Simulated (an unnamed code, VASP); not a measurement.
Ce in VASP and in the unnamed code

Contents of INCAR:

```
SYSTEM = Ce
PREC = Accurate ; ENCUT = 500
EDIFF = 1E-6 ; ISMEAR = -1
SIGMA = 0.1 ; LREAL = .FALSE.
LASPH = .TRUE. ; NELM = 200
ALGO = Normal ; ISIF = 2
LWAVE = .FALSE. ; LCHARG = .FALSE.
NBANDS = 12 ; GGA_COMPAT = .FALSE.
LMAXMIX = 6
```

KPOINTS

```
regular mesh
0
G
  4 4 4
  0 0 0
```

The input POSCAR:

```
Ce
1.0
    0.0000000000      2.2649297842      2.2649297842
    2.2649297842      0.0000000000      2.2649297842
    2.2649297842      2.2649297842      0.0000000000
Ce
1
Direct
    0.0000000000      0.0000000000      0.0000000000
```

Input for the unnamed code:

```yaml
crystal:
  lattice:
    - [0.0, 2.2649297842, 2.2649297842]
    - [2.2649297842, 0.0, 2.2649297842]
    - [2.2649297842, 2.2649297842, 0.0]
  atoms:
    - { symbol: Ce, position: [0.0, 0.0, 0.0] }
hamiltonian:
  xc: lda
  pseudopotentials:
    kind: paw
    paw:
      Ce: "pseudopotentials/Ce.paw"
basis:
  ecutwfc: 420
  fft_grid_basis: typed
kpoints:
  mp_grid: { grid: [4, 4, 4], shift: [0, 0, 0] }
magnetization:
  spin_polarized: false
scf:
  occupations: { method: fermi_dirac, width: 0.1 }
  lower_state_search: "off"
output:
  stress: true
  write_density: true
  write_potential: true
  elf: true
  volumetric_format: npy
```

Alike in both runs: task single point; functional LDA; k mesh 4 × 4 × 4; occupations fermi-dirac, width 0.1 eV; no spin polarisation.

|  | VASP | unnamed code |
| --- | --- | --- |
| version | VASP 6.6.1 | unnamed code |
| potentials or method | VASP PAW LDA potentials, release 64 (Ce), cutoff 500 eV | plane waves (420 eV) with PAW, scalar-relativistic |
| valence electrons in the cell | 12 | 12 |

The unnamed code gave:

* pressure (GPa): -1.3

Q: What did VASP give for the same quantities?

A: Pressure (GPa): -1.9.

LDA's correlation is that of Perdew and Zunger in VASP and of Perdew and Wang (1992) in the unnamed code.

The k mesh is coarse, so the values compare programs but aren't converged. Spin-orbit coupling is off throughout.

How long it took:

- unnamed code: 0.43 s of wall time on 2 threads of an Arm Neoverse V1, started by `dft run input.yaml --threads 2 --pin off --max-ram 5120MiB --backend cpu --events-out ev --progress --plain --runs-dir out`.

Each time is that of a single run on a host shared with other jobs, which can slow it. A time includes anything else that the run computed. The unnamed code was a development build.
